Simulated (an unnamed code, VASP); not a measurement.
One calculation of TiSi, two programs

```xyz
4
Lattice="0.0000 3.6057 0.0000 -3.7932 0.0000 0.0000 0.0000 0.0000 4.1320" Properties=species:S:1:pos:R:3 pbc="T T T"
Ti    0.0000    0.0000    0.2097
Ti    0.0000    1.8028    2.2757
Si   -1.8966    0.0000    2.2756
Si   -1.8966    1.8029    0.2098
```

Alike in both runs: functional PBEsol; k mesh 10 × 10 × 8; occupations gaussian, width 0.15 eV; no spin polarisation.

The unnamed code relaxed the structure, and its values are those at the end. VASP's run is a single point on that final structure, the one shown.

|  | VASP | unnamed code |
| --- | --- | --- |
| version | VASP 6.6.1 | unnamed code |
| potentials or method | VASP PAW PBE potentials, release 64 (Ti_sv, Si) | scalar-relativistic, plane waves, PAW |
| plane-wave cutoff (eV) | 500 | 420 |
| valence electrons in the cell | 32 | 32 |

```csv
,VASP,unnamed code,unnamed code less VASP
gap on the k mesh at the Fermi level (eV),none,none,-
pressure (GPa),0.0,0.0,+0.01
```

VASP's potentials were made for PBE, not for PBEsol. A gap of «none» marks a metal or a gap that the smearing closes. With one functional, cell and mesh, what is left measures potentials, basis and numerics. The unnamed code's warnings: stress scf threshold loose.

Cost of the runs:

- unnamed code: 6.3 min of wall time on 1 thread of an Intel Xeon at 2.5 GHz (Skylake/Cascade Lake), started by `dft run input.yaml --threads 1 --pin off --max-ram 2560MiB --backend cpu --events-out ev --progress --plain --runs-dir out`.

Each run was timed once on a shared host, so it is rough. The unnamed code's time covers its whole relaxation, of 5 steps. The unnamed code was a development build.
